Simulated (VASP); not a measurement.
# C18O in VASP: relaxation of the atoms with PBE

Aim: the relaxation of the atoms of C18O with PBE.

All numbers are computed with VASP 6.6.1; they aren't measurements. Logs are shortened: lines on timing, memory, paths and dates and some standing lists are left out, and cuts for length are marked.

## Step 1: The cell of the first run

The cell holds a slab with vacuum, 19 atoms: a = 7.398 Å, b = 7.398 Å, c = 11.000 Å, α = 90.00°, β = 90.00°, γ = 120.00°.

## Step 2: Relaxation of the atoms, PBE, collinear spin, ferromagnetic start

The input, INCAR:

```
ALGO = Normal ; EDIFF = 1E-6
EDIFFG = -0.08 ; ENCUT = 520
GGA = PE ; IBRION = 2
ISIF = 2 ; ISMEAR = -1
ISPIN = 2 ; LASPH = True
LCHARG = False ; LORBIT = 11
LREAL = Auto ; LWAVE = False
MAGMOM = 0 0 0 0 0 0 0 0 0 0 0 0 0 0 0 0 0 0 1 ; NELM = 150
NSW = 45 ; PREC = Accurate
SIGMA = 0.02
```

The input, KPOINTS:

```
k-points
0
Gamma
  2 2 1
```

The input, POSCAR:

```
C18O
1.0
    7.3980000000      0.0000000000      0.0000000000
   -3.6990000000      6.4068560000      0.0000000000
    0.0000000000      0.0000000000     11.0000000000
C O
18 1
Direct
    0.0000000000      0.0000000000      0.0909091000
    0.2222222000      0.1111111000      0.0909091000
    0.0000000000      0.3333333000      0.0909091000
    0.2222222000      0.4444444000      0.0909091000
    0.0000000000      0.6666667000      0.0909091000
    0.2222222000      0.7777778000      0.0909091000
    0.3333333000      0.0000000000      0.0909091000
    0.5555556000      0.1111111000      0.0909091000
    0.3333333000      0.3333333000      0.0909091000
    0.5555556000      0.4444444000      0.0909091000
    0.3333333000      0.6666667000      0.0909091000
    0.5555556000      0.7777778000      0.0909091000
    0.6666667000      0.0000000000      0.0909091000
    0.8888889000      0.1111111000      0.0909091000
    0.6666667000      0.3333333000      0.0909091000
    0.8888889000      0.4444444000      0.0909091000
    0.6666667000      0.6666667000      0.0909091000
    0.8888889000      0.7777778000      0.0909091000
    0.3086046000      0.3071266000      0.2209091000
```

Potentials or basis: VASP PAW PBE potentials, release 64 (C, O).

Command:

```sh
> cat potpaw_PBE.64/C/POTCAR potpaw_PBE.64/O/POTCAR > POTCAR
> mpirun -np 4 vasp_std > vasp.out
```

OUTCAR:

```text
EDIFF = 1E-6
   EDIFFG = -0.08
   ENCUT = 520
   GGA = PE
   IBRION = 2
   ISIF = 2
   ISMEAR = -1
   ISPIN = 2
   LASPH = True
   LORBIT = 11
   LREAL = Auto
   NELM = 150
   NSW = 45
   PREC = Accurate

 ion  position               nearest neighbor table
   1  0.000  0.000  0.091-   2 1.42  14 1.42  18 1.42
   2  0.222  0.111  0.091-   1 1.42   7 1.42   9 1.42  19 1.91
   3  0.000  0.333  0.091-   4 1.42  16 1.42  14 1.42
   4  0.222  0.444  0.091-   3 1.42   9 1.42  11 1.42
   5  0.000  0.667  0.091-   6 1.42  18 1.42  16 1.42
   6  0.222  0.778  0.091-   5 1.42  11 1.42   7 1.42
   7  0.333  0.000  0.091-   2 1.42   6 1.42   8 1.42
   8  0.556  0.111  0.091-  13 1.42  15 1.42   7 1.42
   9  0.333  0.333  0.091-   4 1.42   2 1.42  10 1.42  19 1.44
  10  0.556  0.444  0.091-  15 1.42   9 1.42  17 1.42
  11  0.333  0.667  0.091-   6 1.42  12 1.42   4 1.42
  12  0.556  0.778  0.091-  17 1.42  13 1.42  11 1.42
  13  0.667  0.000  0.091-  14 1.42   8 1.42  12 1.42
  14  0.889  0.111  0.091-  13 1.42   1 1.42   3 1.42
  15  0.667  0.333  0.091-  16 1.42  10 1.42   8 1.42
  16  0.889  0.444  0.091-  15 1.42   3 1.42   5 1.42
  17  0.667  0.667  0.091-  18 1.42  12 1.42  10 1.42
  18  0.889  0.778  0.091-  17 1.42   5 1.42   1 1.42
  19  0.309  0.307  0.221-   9 1.44   2 1.91

  LATTYP: Found a hexagonal cell.
 ALAT       =     7.3980000000
 C/A-ratio  =     1.4868883482

  Lattice vectors:

 A1 = (   7.3980000000,   0.0000000000,   0.0000000000)
 A2 = (  -3.6990000000,   6.4068560000,   0.0000000000)
 A3 = (   0.0000000000,   0.0000000000,  11.0000000000)

Analysis of symmetry for initial positions (statically):
=====================================================================
 Subroutine PRICEL returns:
 Original cell was already a primitive cell.

 Routine SETGRP: Setting up the symmetry group for a
 hexagonal supercell.

 Subroutine GETGRP returns: Found  1 space group operations
 (whereof  1 operations were pure point group operations)
 out of a pool of 24 trial point group operations.

The static configuration has the point symmetry C_1 .

Analysis of symmetry for dynamics (positions and initial velocities):
=====================================================================
 Subroutine PRICEL returns:
 Original cell was already a primitive cell.

 Routine SETGRP: Setting up the symmetry group for a
 hexagonal supercell.

 Subroutine GETGRP returns: Found  1 space group operations
[... 184 lines left out ...]

  FORCE on cell =-STRESS in cart. coord.  units (eV):
  Direction    XX          YY          ZZ          XY          YZ          ZX
  --------------------------------------------------------------------------------------
  -------------------------------------------------------------------------------------
  Total        6.0055293      3.8799343      4.0990462      0.5034149     -1.1808830      0.2724075
  in kB       18.4548234     11.9229295     12.5962542      1.5469801     -3.6288204      0.8371006
  external PRESSURE =      14.3246690 kB  Pullay stress =       0.0000000 kB
[... 140 lines left out ...]
  FREE ENERGIE OF THE ION-ELECTRON SYSTEM (eV)
  ---------------------------------------------------
  free  energy   TOTEN  =      -168.6916090264 eV

  energy  without entropy=     -168.6906584863  energy(sigma->0) =     -168.69113376

[... ionic steps 4 to 34 ...]

--------------------------------------- Ionic step       35  -------------------------------------------

 number of electron      77.9999998 magnetization       0.0000000

 number of electron      77.9999998 magnetization      -0.0000000
[... 107 lines left out ...]
 number of electron      77.9999998 magnetization       0.0000000

 number of electron      77.9999998 magnetization      -0.0000000

 Free energy of the ion-electron system (eV)
  ---------------------------------------------------
  ext. energy  EPLUGINS =         0.00000000
  ---------------------------------------------------
  free energy    TOTEN  =      -169.86484292 eV

  energy without entropy =     -169.86456382  energy(sigma->0) =     -169.86470337

 E-fermi :  -1.5689     XC(G=0):  -4.0845

 val. band max:       -1.6939180363   @ k =   0.0000   0.0000   0.0000
 cond. band min:      -1.4438653774   @ k =   0.0000   0.0000   0.0000
 fundamental gap:      0.2500526589
 Fermi energy:        -1.5688917658

 spin component 1

 k-point     1 :       0.0000    0.0000    0.0000
  band No.  band energies     occupation
      1     -24.6815      1.00000
      2     -20.8602      1.00000
      3     -18.6975      1.00000
      4     -18.6928      1.00000
      5     -18.6197      1.00000
      6     -18.5727      1.00000
[... 205 lines left out ...]
     50       4.4376      0.00000
     51       4.5646      0.00000
 Fermi energy:        -1.5688917658

 spin component 2

 k-point     1 :       0.0000    0.0000    0.0000
  band No.  band energies     occupation
      1     -24.6815      1.00000
      2     -20.8602      1.00000
      3     -18.6975      1.00000
      4     -18.6928      1.00000
      5     -18.6197      1.00000
      6     -18.5727      1.00000
[... 205 lines left out ...]
     50       4.4376      0.00000
     51       4.5646      0.00000
 [bands above 51 left out]

------------------------ aborting loop because EDIFF is reached ----------------------------------------

  FORCE on cell =-STRESS in cart. coord.  units (eV):
  Direction    XX          YY          ZZ          XY          YZ          ZX
  --------------------------------------------------------------------------------------
  -------------------------------------------------------------------------------------
  Total        3.5469015      6.5269247     -0.1552667      0.0165164     -0.0656435      0.0351344
  in kB       10.8995292     20.0570572     -0.4771303      0.0507544     -0.2017205      0.1079671
  external PRESSURE =      10.1598187 kB  Pullay stress =       0.0000000 kB
[... 34 lines left out ...]
  FREE ENERGIE OF THE ION-ELECTRON SYSTEM (eV)
  ---------------------------------------------------
  free  energy   TOTEN  =      -169.8648429233 eV

  energy  without entropy=     -169.8645638241  energy(sigma->0) =     -169.86470337

 reached required accuracy - stopping structural energy minimisation

 total charge

# of ion       s       p       d       tot
------------------------------------------
    1        0.866   1.796   0.000   2.662
    2        0.837   1.744   0.000   2.581
    3        0.862   1.786   0.000   2.648
    4        0.866   1.797   0.000   2.663
    5        0.863   1.788   0.000   2.651
    6        0.865   1.797   0.000   2.662
[... 11 lines left out ...]
   18        0.865   1.797   0.000   2.662
   19        1.599   3.409   0.000   5.008
--------------------------------------------------
tot         17.101  35.565   0.000  52.667

 magnetization (x)

# of ion       s       p       d       tot
------------------------------------------
    1        0.000   0.000   0.000   0.000
    2       -0.000  -0.000   0.000  -0.000
    3        0.000   0.000   0.000   0.000
    4        0.000  -0.000   0.000  -0.000
    5        0.000   0.000   0.000   0.000
    6       -0.000  -0.000   0.000  -0.000
[... 11 lines left out ...]
   18       -0.000  -0.000   0.000  -0.000
   19       -0.000  -0.000   0.000  -0.000
--------------------------------------------------
tot          0.000  -0.000   0.000  -0.000
```

OSZICAR:

```text
N       E                     dE             d eps       ncg     rms          rms(c)
DAV:   1     0.660361507134E+03    0.66036E+03   -0.32266E+04   840   0.120E+03
DAV:   2    -0.775289459609E+02   -0.73789E+03   -0.71209E+03  1240   0.294E+02
[... 505 lines left out ...]
DAV:   6    -0.169864814988E+03   -0.14039E-06   -0.14013E-06   744   0.532E-03
  36 F= -.16986481E+03 E0= -.16986468E+03  d E =-.452338E-03  mag=     0.0000
       N       E                     dE             d eps       ncg     rms          rms(c)
DAV:   1    -0.169864837490E+03   -0.22643E-04   -0.53206E-03   864   0.349E-01    0.160E-02
DAV:   2    -0.169864843194E+03   -0.57043E-05   -0.10648E-04   944   0.444E-02    0.102E-02
DAV:   3    -0.169864842189E+03    0.10050E-05   -0.42075E-06   896   0.112E-02    0.568E-03
DAV:   4    -0.169864842923E+03   -0.73408E-06   -0.25762E-06   816   0.764E-03
  37 F= -.16986484E+03 E0= -.16986470E+03  d E =-.480274E-03  mag=     0.0000
```

It took 23 min on 4 MPI ranks of Intel Xeon 6975P-C (Granite Rapids), shared host; peak memory 0.32 GiB.

Results:

- Free energy: -169.8648 eV
- Energy gained by relaxing: 79.5 meV/atom
- Ionic steps: 37
- Largest force after relaxing: 0.076 eV/Å
- Band gap on the k mesh: 0.25 eV
- Net moment: 0.00 μB per cell
- Valence electrons inside the program's atomic spheres: C 2.66, 2.58, 2.65 (each value once); O 5.01

Forces in eV/Å, atoms in the order of the input:
```
C   -0.008  0.002 -0.002
C    0.009 -0.074 -0.018
C   -0.013 -0.010 -0.008
C   -0.004  0.013 -0.004
C   -0.009  0.036 -0.008
C    0.013 -0.031  0.005
C    0.005 -0.012 -0.008
C    0.016  0.017  0.034
C    0.007  0.025  0.013
C    0.013  0.030 -0.008
C   -0.009  0.014  0.011
C   -0.001 -0.011 -0.032
C   -0.010  0.009  0.012
C   -0.003  0.022  0.003
C   -0.013 -0.004  0.027
C    0.011  0.004 -0.022
C   -0.010  0.017 -0.004
C   -0.014 -0.018  0.023
O    0.020 -0.027 -0.012
```

Step by step:
| step | energy change (eV) | largest force (eV/Å) | pressure (GPa) |
| --- | --- | --- | --- |
| 1 | 0.0000 | 3.0827 | 1.43 |
| 2 | 0.2231 | 5.6812 | 1.14 |
| 3 | -0.3369 | 2.0415 | 1.12 |
| 4 | -0.4250 | 2.6453 | 0.81 |
| 5 | -0.5248 | 1.5027 | 0.92 |
| 6 | -0.6961 | 0.8959 | 0.78 |
| 7 | -0.6991 | 0.8018 | 0.80 |
| 8 | -0.7784 | 0.9679 | 0.74 |
| 9 | -0.7786 | 0.9113 | 0.74 |
| 10 | -0.8529 | 0.6601 | 0.64 |
| 11 | -0.8708 | 1.1126 | 0.57 |
| 12 | -0.9309 | 0.9647 | 0.51 |
| 13 | -1.0021 | 1.7158 | 0.28 |
| 14 | -1.0492 | 1.9054 | 0.26 |
| 15 | -1.1431 | 2.0302 | 0.16 |
| 16 | -1.2342 | 1.7773 | 0.22 |
| 17 | -1.3345 | 1.2359 | 0.48 |
| 18 | -1.3951 | 0.7998 | 0.60 |
| 19 | -1.3962 | 0.8847 | 0.62 |
| 20 | -1.4254 | 0.5816 | 0.60 |
| 21 | -1.4408 | 0.5312 | 0.58 |
| 22 | -1.4615 | 0.4575 | 0.63 |
| 23 | -1.4658 | 0.4670 | 0.67 |
| 24 | -1.4788 | 0.3494 | 0.73 |
| 25 | -1.4823 | 0.3355 | 0.78 |
| 26 | -1.4917 | 0.2191 | 0.84 |
| 27 | -1.4923 | 0.2204 | 0.86 |
| 28 | -1.4983 | 0.1722 | 0.92 |
| 29 | -1.4994 | 0.2144 | 0.96 |
| 30 | -1.5043 | 0.2179 | 0.99 |
| 31 | -1.5048 | 0.2336 | 1.01 |
| 32 | -1.5081 | 0.1497 | 1.00 |
| 33 | -1.5082 | 0.1661 | 1.00 |
| 34 | -1.5097 | 0.1167 | 1.00 |
| 35 | -1.5097 | 0.1058 | 1.00 |
| 36 | -1.5101 | 0.0972 | 1.02 |
| 37 | -1.5102 | 0.0765 | 1.02 |

Final structure:
```
C O
1.0
     7.39800    0.00000    0.00000
    -3.69900    6.40686    0.00000
     0.00000    0.00000   11.00000
C O
18 1
Direct
  0.99640 0.00220 0.09174
  0.22116 0.11042 0.11544
  0.00363 0.33980 0.08914
  0.22073 0.45115 0.09144
  0.00135 0.67038 0.08449
  0.22459 0.78181 0.08408
  0.33794 0.00237 0.09171
  0.55497 0.11326 0.08862
  0.33772 0.34346 0.11493
  0.56242 0.45098 0.09140
  0.33424 0.67172 0.08393
  0.55749 0.78270 0.08455
  0.66737 0.00258 0.08474
  0.89038 0.11327 0.08907
  0.66831 0.33975 0.08868
  0.89129 0.45045 0.08501
  0.66966 0.67157 0.08401
  0.88938 0.78163 0.08390
  0.27957 0.22761 0.23039
```

Levels at points of the mesh, in eV from the valence-band top:
Spin up:
| k point | band 35 | band 36 | band 37 | band 38 | band 39 | band 40 | band 41 | band 42 | band 43 | band 44 |
| --- | --- | --- | --- | --- | --- | --- | --- | --- | --- | --- |
| (0.00, 0.00, 0.00) | -3.17 | -3.05 | -2.39 | -1.07 | 0.00 | 0.25 | 1.13 | 3.03 | 3.54 | 4.81 |
| (0.50, 0.00, 0.00) | -2.92 | -2.52 | -2.34 | -2.11 | -1.63 | 1.23 | 2.11 | 2.62 | 2.63 | 3.71 |
| (0.00, 0.50, 0.00) | -2.71 | -2.57 | -2.42 | -2.07 | -1.12 | 0.49 | 2.18 | 2.59 | 2.97 | 3.53 |
| (0.50, 0.50, 0.00) | -2.92 | -2.52 | -2.34 | -2.11 | -1.63 | 1.23 | 2.11 | 2.62 | 2.63 | 3.71 |
Spin down:
```tsv
k point	band 35	band 36	band 37	band 38	band 39	band 40	band 41	band 42	band 43	band 44
(0.00, 0.00, 0.00)	-3.17	-3.05	-2.39	-1.07	0.00	0.25	1.13	3.03	3.54	4.81
(0.50, 0.00, 0.00)	-2.92	-2.52	-2.34	-2.11	-1.63	1.23	2.11	2.62	2.63	3.71
(0.00, 0.50, 0.00)	-2.71	-2.57	-2.42	-2.07	-1.12	0.49	2.18	2.59	2.97	3.53
(0.50, 0.50, 0.00)	-2.92	-2.52	-2.34	-2.11	-1.63	1.23	2.11	2.62	2.63	3.71
```

Caveat: the k points lie up to 0.49 Å⁻¹ apart; there is no dipole correction, which matters where the two faces differ; the relaxation stopped at a loose force limit of 0.08 eV/Å, so its end isn't a converged minimum.
